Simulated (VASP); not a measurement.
Set up this calculation in VASP 6.6.1, as the native input.

- Task: single point
- Functional: PBE
- Potentials or basis: VASP PAW PBE potentials, release 64 (Hf_pv, Ta_pv, Si, O)
- Cutoff: 520 eV
- k mesh: 1 × 1 × 1
- Occupations: fermi-dirac, width 0.01 eV
- Spin: collinear spin
- Starting moments: [0.01, 0.01, 0.01, 0.52, 0.0, 0.0, 0.0, 0.0, 0.0, 0.0, 0.02, 0.0, 0.0, 0.02, 0.0, 0.0, 0.0, 0.0, 0.0, 0.02, 0.0, 0.02, 0.0, 0.0] μB
- Fixed moment: 1 μB
- Dipole correction: no
- Further INCAR settings: ALGO = Normal; EDIFF = 1e-06; NBANDS = 98

The structure of Hf3TaSi4O16 (a cell with a defect) lies in POSCAR:

```
Hf3TaSi4O16
1.0
    6.6465279248      0.0000000000      0.0000000000
    0.0000000000      6.6465279248      0.0000000000
    0.0000000000      0.0000000000      6.0147349639
Hf Ta Si O
3 1 4 16
Direct
    0.0003304182     -0.0004013168     -0.0013297985
    0.0005740046      0.4987049147      0.2523073979
    0.5011281071     -0.0007415241      0.7450055470
    0.5000114480      0.4997754036      0.4986166040
    0.0002619118      0.4993330359      0.7491805904
    0.5004356857     -0.0003929304      0.2481277484
    0.0011282362     -0.0010993517      0.4986733678
    0.5003518699      0.4993889518     -0.0013422409
    0.0018360377      0.8156865270      0.3165570275
    0.5014149185      0.3191927489      0.8114203459
    0.1843980442      0.4996190722      0.5683736870
    0.6841030038     -0.0001348265      0.0655288604
    0.3177775103      0.0002897454      0.0643783609
    0.8169999673      0.5002818906      0.5669220778
    0.0013820287      0.1830910948      0.3177420395
    0.5008303280      0.6802972726      0.8121947513
    0.3194263435      0.4987334106      0.1850506757
    0.8168964769     -0.0017451598      0.6795795236
   -0.0004102499      0.6820010541      0.9329739564
    0.4998959839      0.1828350255      0.4304145598
   -0.0001846909      0.3156864772      0.9318043292
    0.4998061576      0.8154611855      0.4289342735
    0.1842809133     -0.0017280823      0.6808548296
    0.6805582791      0.4986939313      0.1859187245
```

These files were run (other wordings do the same):

INCAR

```
ALGO = Normal
EDIFF = 1E-6
ENCUT = 520
GGA = PE
GGA_COMPAT = F
ISIF = 2
ISMEAR = -1
ISPIN = 2
LASPH = T
LCHARG = T
LELF = T
LMAXMIX = 4
LORBIT = 11
LREAL = F
LVHAR = T
LWAVE = F
MAGMOM = 0.01 0.01 0.01 0.52 0 0 0 0 0 0 0.02 0 0 0.02 0 0 0 0 0 0.02 0 0.02 0 0
NBANDS = 98
NELM = 200
NUPDOWN = 1.0
PREC = Accurate
SIGMA = 0.01
```

KPOINTS

```
k-points
0
Gamma
  1 1 1
```

Potentials or basis: VASP PAW PBE potentials, release 64 (Hf_pv, Ta_pv, Si, O).

Launch:

```console
$ cat potpaw_PBE.64/Hf_pv/POTCAR potpaw_PBE.64/Ta_pv/POTCAR potpaw_PBE.64/Si/POTCAR potpaw_PBE.64/O/POTCAR > POTCAR
$ mpirun -np 1 vasp_gam > vasp.out
```

It gave:

```yaml
Pressure: -1.0 GPa
Largest_force: 0.662 eV/Å
Net_moment: 1.00 μB per cell
Site_moments: Hf +0.02, +0.01 (each value once); Ta +0.75; Si -0.00; O +0.00, -0.00, +0.02 (each value once) μB
Valence_electrons_inside_the_program's_atomic_spheres: Hf 8.16, 8.14 (each value once); Ta 8.49; Si 1.64, 1.65 (each value once); O 5.17, 5.16 (each value once)
```

Caveat: the k points lie up to 1.04 Å⁻¹ apart, too coarse for converged energies, forces and pressures; the total moment is fixed, so each spin has its own Fermi level and the state may be an excited one.

Wall time 2 min on 1 thread of Intel(R) Xeon(R) Processor (Emerald Rapids), on a shared host, peak memory 0.43 GiB.
